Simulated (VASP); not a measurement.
Here is a VASP 6.6.1 calculation.

The input INCAR:

```
PREC = Accurate
ENCUT = 500
EDIFF = 1E-6
ISMEAR = -1
SIGMA = 0.05
LREAL = False
LASPH = True
NELM = 120
ALGO = Normal
ISIF = 2
LWAVE = False
LCHARG = False
GGA = PE
NBANDS = 17
GGA_COMPAT = False
```

The input KPOINTS:

```
Automatic mesh
0
Gamma
  7 7 7
```

File POSCAR:

```
TlBr
1.0
    3.7163260015      0.0000000000      0.0000000000
    0.0000000000      3.7163260015      0.0000000000
    0.0000000000      0.0000000000      3.7163260015
Tl Br
1 1
Direct
    0.0000000000      0.0000000000      0.0000000000
    0.5000000000      0.5000000000      0.5000000000
```

Potentials or basis: VASP PAW PBE potentials, release 64 (Tl_d, Br).

Run with:

```bash
$ cat potpaw_PBE.64/Tl_d/POTCAR potpaw_PBE.64/Br/POTCAR > POTCAR
$ mpirun -np 1 vasp_std > vasp.out
```

**Question.** What does it give for the band gap on the k mesh?

**Answer.** 1.73 eV (least direct gap 2.01 eV).

**Question.** Estimate the pressure.

**Answer.** 9.9 GPa.

Caveat: the cell stands under pressure; spin-orbit coupling is left out, which moves the levels of the heavy elements; an odd mesh through Γ misses points on the zone boundary, where band edges can lie.

The PBE single point behind this (2 atoms in its input) took 33 s (wall time) on one MPI rank of Intel Xeon 8259CL. The host was shared with other jobs, which can slow a run.
